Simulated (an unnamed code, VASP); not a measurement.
## BeZn7O8 in VASP and in the unnamed code

Contents of INCAR:

```
SYSTEM = BeZn7O8
PREC = Accurate
ENCUT = 520
EDIFF = 1E-6
ISMEAR = 0
SIGMA = 0.1
LREAL = Auto
LASPH = .True.
NELM = 80
ALGO = Normal
ISIF = 2
LWAVE = .False.
LCHARG = .True.
GGA = PS
LELF = .True.
LVHAR = .True.
NBANDS = 81
```

Contents of KPOINTS:

```
Automatic mesh
0
Gamma
  4 4 4
  0 0 0
```

Contents of POSCAR:

```
BeZn7O8
1.0
    3.1810000000      0.0000000000      5.1015000000
    3.1810000000      0.0000000000     -5.1015000000
   -3.1810000000      5.5096536189      0.0000000000
Be Zn O
1 7 8
Direct
    0.1666666700      0.1666666700      0.3333333300
    0.1666666700      0.1666666700      0.8333333300
    0.6666666700      0.6666666700      0.3333333300
    0.6666666700      0.6666666700      0.8333333300
    0.0833333300      0.5833333300      0.1666666700
    0.5833333300      0.0833333300      0.1666666700
    0.0833333300      0.5833333300      0.6666666700
    0.5833333300      0.0833333300      0.6666666700
    0.3576666700      0.9756666700      0.3333333300
    0.8576666700      0.4756666700      0.3333333300
    0.3576666700      0.9756666700      0.8333333300
    0.8576666700      0.4756666700      0.8333333300
    0.2743333300      0.3923333300      0.1666666700
    0.2743333300      0.3923333300      0.6666666700
    0.7743333300      0.8923333300      0.1666666700
    0.7743333300      0.8923333300      0.6666666700
```

Input for the unnamed code:

```yaml
crystal:
  lattice:
    - [3.181, 0.0, 5.1015]
    - [3.181, 0.0, -5.1015]
    - [-3.181, 5.5096536189, 0.0]
  atoms:
    - { symbol: Be, position: [0.16666667, 0.16666667, 0.33333333] }
    - { symbol: Zn, position: [0.16666667, 0.16666667, 0.83333333] }
    - { symbol: Zn, position: [0.66666667, 0.66666667, 0.33333333] }
    - { symbol: Zn, position: [0.66666667, 0.66666667, 0.83333333] }
    - { symbol: Zn, position: [0.08333333, 0.58333333, 0.16666667] }
    - { symbol: Zn, position: [0.58333333, 0.08333333, 0.16666667] }
    - { symbol: Zn, position: [0.08333333, 0.58333333, 0.66666667] }
    - { symbol: Zn, position: [0.58333333, 0.08333333, 0.66666667] }
    - { symbol: O, position: [0.35766667, 0.97566667, 0.33333333] }
    - { symbol: O, position: [0.85766667, 0.47566667, 0.33333333] }
    - { symbol: O, position: [0.35766667, 0.97566667, 0.83333333] }
    - { symbol: O, position: [0.85766667, 0.47566667, 0.83333333] }
    - { symbol: O, position: [0.27433333, 0.39233333, 0.16666667] }
    - { symbol: O, position: [0.27433333, 0.39233333, 0.66666667] }
    - { symbol: O, position: [0.77433333, 0.89233333, 0.16666667] }
    - { symbol: O, position: [0.77433333, 0.89233333, 0.66666667] }
basis:
  ecutwfc: 420
kpoints:
  mp_grid: { grid: [4, 4, 4] }
hamiltonian:
  xc: pbesol
  pseudopotentials: { kind: paw, paw: { folder: soft_1 } }
scf:
  occupations: { method: gaussian, width: 0.1 }
output:
  forces: true
  stress: true
  eigenvalues: true
```

Alike in both runs: task single point; functional PBEsol; k mesh 4 × 4 × 4; occupations gaussian, width 0.1 eV; no spin polarisation.

|  | VASP | unnamed code |
| --- | --- | --- |
| version | VASP 6.6.1 | unnamed code |
| potentials or method | VASP PAW PBE potentials, release 64 (Be, Zn, O) | scalar-relativistic, plane waves, PAW |
| plane-wave cutoff (eV) | 520 | 420 |
| valence electrons in the cell | 134 | 134 |

The unnamed code gave:

* gap on the k mesh at the Fermi level (eV): 1.02
* least direct gap on the mesh (eV): 1.02
* pressure (GPa): 2.1
* traceless stress, the component that is largest in VASP (GPa): 0.14
* rms of the force components (eV/Å): 0.718

Estimate VASP's values.

gap on the k mesh at the Fermi level (eV): 1.01; least direct gap on the mesh (eV): 1.01; pressure (GPa): 3.2; traceless stress, the component that is largest in VASP (GPa): 0.12; rms of the force components (eV/Å): 0.732.

VASP's potentials were made for PBE, not for PBEsol, and the unnamed code warns of the same on its side. Atom by atom the forces differ by 0.014 eV/Å (rms over components). With one functional, cell and mesh, what is left measures potentials, basis and numerics.

Cost of the runs:

|  | VASP | unnamed code |
| --- | --- | --- |
| wall time | not given | 5.8 s |
| run on | 1 core | 8 threads |
| processor | Intel Xeon Platinum 8488C (Sapphire Rapids) | AMD EPYC 7R43 (Zen 3) |
| launch command | `mpirun -np 1 vasp_std > vasp.out` | `dft run input.yaml --threads 8 --pin off --max-ram 24576MiB --backend cpu --events-out ev --progress --plain --runs-dir out` |

Each run was timed once on a host shared with other jobs, which can slow it. A time includes anything else that the run computed. The unnamed code was a development build. These times show the scale of the cost.
